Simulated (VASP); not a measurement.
Wanted: the native input for a VASP 6.6.1 run.

* Task: single point
* Functional: LDA
* Potentials or basis: VASP PAW LDA potentials, release 64 (Y_sv, Pt)
* Cutoff: 520 eV
* k mesh: 4 × 4 × 4
* Occupations: gaussian, width 0.1 eV
* Spin: no spin polarisation
* Dipole correction: no
* Further INCAR settings: ALGO = Normal; EDIFF = 1e-06; NBANDS = 40

The structure of YPt2 lies in POSCAR:

```
YPt2
1.0
    0.0000000000      3.7880000000      3.7880000000
    3.7880000000      0.0000000000      3.7880000000
    3.7880000000      3.7880000000      0.0000000000
Y Pt
2 4
Direct
    0.0000000000      0.0000000000      0.0000000000
    0.2500000000      0.2500000000      0.2500000000
    0.6250000000      0.6250000000      0.6250000000
    0.1250000000      0.6250000000      0.6250000000
    0.6250000000      0.6250000000      0.1250000000
    0.6250000000      0.1250000000      0.6250000000
```

These files were run (other wordings do the same):

INCAR

```
PREC = Accurate
ENCUT = 520
EDIFF = 1E-6
ISMEAR = 0
SIGMA = 0.1
LREAL = False
LASPH = True
NELM = 100
ALGO = Normal
ISIF = 2
LWAVE = False
LCHARG = False
NBANDS = 40
```

KPOINTS

```
Automatic mesh
0
Gamma
  4 4 4
```

Potentials or basis: VASP PAW LDA potentials, release 64 (Y_sv, Pt).

Launch:

```bash
$ cat potpaw_LDA.64/Y_sv/POTCAR potpaw_LDA.64/Pt/POTCAR > POTCAR
$ mpirun -np 1 vasp_std > vasp.out
```

It gave:

```
Pressure               : -2.3 GPa
Band gap on the k mesh : zero (bands 31 and 32 overlap by 0.73 eV)
```

Caveat: spin-orbit coupling is left out, which moves the levels of the heavy elements.

It took 24 s on 1 thread of AMD EPYC 9R45 96-Core Processor (Zen 5), with other jobs on the host, peak memory 0.18 GiB.
